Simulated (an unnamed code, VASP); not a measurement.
Fe: VASP beside the unnamed code

INCAR

```
SYSTEM = Fe
  PREC = Accurate
  ENCUT = 690
  EDIFF = 1E-6
  ISMEAR = -1
  SIGMA = 0.05
  LREAL = .FALSE.
  LASPH = .TRUE.
  NELM = 200
  ALGO = Normal
  ISIF = 2
  LWAVE = .FALSE.
  LCHARG = .FALSE.
  ISPIN = 2
  MAGMOM = 2.669 2.629 2.629
  LORBIT = 11
  LMAXMIX = 4
  GGA = RP
  NBANDS = 35
  GGA_COMPAT = .FALSE.
```

Contents of KPOINTS:

```
regular mesh
0
G
  10 10 15
  0 0 0
```

Contents of POSCAR:

```
Fe
1.0
    4.1209986302      0.0000000000      0.0000000000
   -2.0604993151      3.5688895027      0.0000000000
    0.0000000000      0.0000000000      2.3549063926
Fe
3
Direct
    1.0000000000      0.0000000000      0.0000000000
    0.3333333333      0.6666666667      0.5000000000
    0.6666666667      0.3333333333      0.5000000000
```

Input for the unnamed code:

```yaml
crystal:
  lattice:
    - [4.1209986302, 0.0, 0.0]
    - [-2.0604993151, 3.5688895027, 0.0]
    - [0.0, 0.0, 2.3549063926]
  atoms:
    - { symbol: Fe, position: [1.0, 0.0, 0.0], spin: 2.669 }
    - { symbol: Fe, position: [0.3333333333, 0.6666666667, 0.5], spin: 2.629 }
    - { symbol: Fe, position: [0.6666666667, 0.3333333333, 0.5], spin: 2.629 }
hamiltonian:
  xc: rpbe
  pseudopotentials:
    kind: paw
    paw:
      Fe: "pseudopotentials/Fe.paw"
basis:
  ecutwfc: 420
  fft_grid_basis: typed
kpoints:
  mp_grid: { grid: [10, 10, 15], shift: [0, 0, 0] }
magnetization:
  spin_polarized: true
scf:
  occupations: { method: fermi_dirac, width: 0.05 }
  lower_state_search: "off"
output:
  stress: true
  write_density: true
  write_potential: true
  elf: true
  volumetric_format: npy
```

Alike in both runs: task single point; functional RPBE; k mesh 10 × 10 × 15; occupations fermi-dirac, width 0.05 eV; collinear spin.

```csv
,VASP,unnamed code
version,VASP 6.6.1,unnamed code
potentials or method,"VASP PAW PBE potentials, release 64 (Fe_sv)","plane waves (420 eV) with PAW, scalar-relativistic"
plane-wave cutoff (eV),690,420
valence electrons in the cell,48,48
```

The unnamed code gave:

- pressure (GPa): 12.2
- traceless stress, the component that is largest in VASP (GPa): -0.98
- net moment per atom (μB): 2.42
- size of the moment on the site where the two differ most (μB): 2.55

Problem. Estimate VASP's values.

Solution. Pressure (GPa): 10.7; traceless stress, the component that is largest in VASP (GPa): -0.98; net moment per atom (μB): 2.42; size of the moment on the site where the two differ most (μB): 2.52.

VASP's potentials were made for PBE, not for RPBE. Site moments also hang on the region over which each program counts them.

Cost of the runs:

- unnamed code: 13 s of wall time on 2 threads of an Arm Neoverse V1.

Each run was timed once on a shared host, so it is rough. A time includes anything else that the run computed. The unnamed code was a development build. These times show the scale of the cost.
